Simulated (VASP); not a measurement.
Crystal: AlBAs2.

```xyz
4
Lattice="3.6609 0.0000 0.0000 0.0000 3.6609 0.0000 0.0000 0.0000 5.4130" Properties=species:S:1:pos:R:3 pbc="T T T"
B     0.0000    0.0000    0.0000
As    0.0000    1.8304    1.1523
As    1.8304    0.0000    4.2607
Al    1.8304    1.8304    2.7065
```

Base run:

* Program: VASP 6.6.1
* Functional: PBE
* Potentials or basis: VASP PAW PBE potentials, release 64 (B, As, Al)
* Cutoff: 500 eV
* k mesh: 6 × 6 × 4
* Occupations: gaussian, width 0.01 eV
* Spin: no spin polarisation

Its results: band gap on the k mesh 0.69 eV (least direct gap 0.72 eV); pressure 2.1 GPa; largest force 0.141 eV/Å.

Problem. After a change of settings the same cell gave: band gap on the k mesh 0.91 eV; pressure 2.2 GPa; largest force 0.139 eV/Å. Which change was it?
A. functional from PBE to LDA; potentials or basis from VASP PAW PBE potentials, release 64 (B, As, Al) to VASP PAW LDA potentials, release 64 (B, As, Al)
B. occupations from gaussian, width 0.01 eV to gaussian, width 0.2 eV
C. k mesh from 6 × 6 × 4, through Γ to 6 × 6 × 4, shifted
D. functional from PBE to HSE06; cutoff from 500 eV to 420 eV; k mesh from 6 × 6 × 4 to 4 × 4 × 2

Solution. C.

Caveats: semilocal functionals underestimate gaps, and a narrow one can read as zero (at least some runs); a shifted mesh leaves out Γ, where band edges can lie (at least some runs).

Wall time of the runs with 4 atoms in the input: LDA single point, 8.3 s; PBE single point (3 runs), 8 to 24 s each; HSE06 single point, 2.7 min. They ran on one MPI rank of Intel Xeon 8481C. Launch command: `mpirun -np 1 vasp_std > vasp.out`. Each time covers all that its run computed. The hosts were shared with other jobs, which can slow a run.
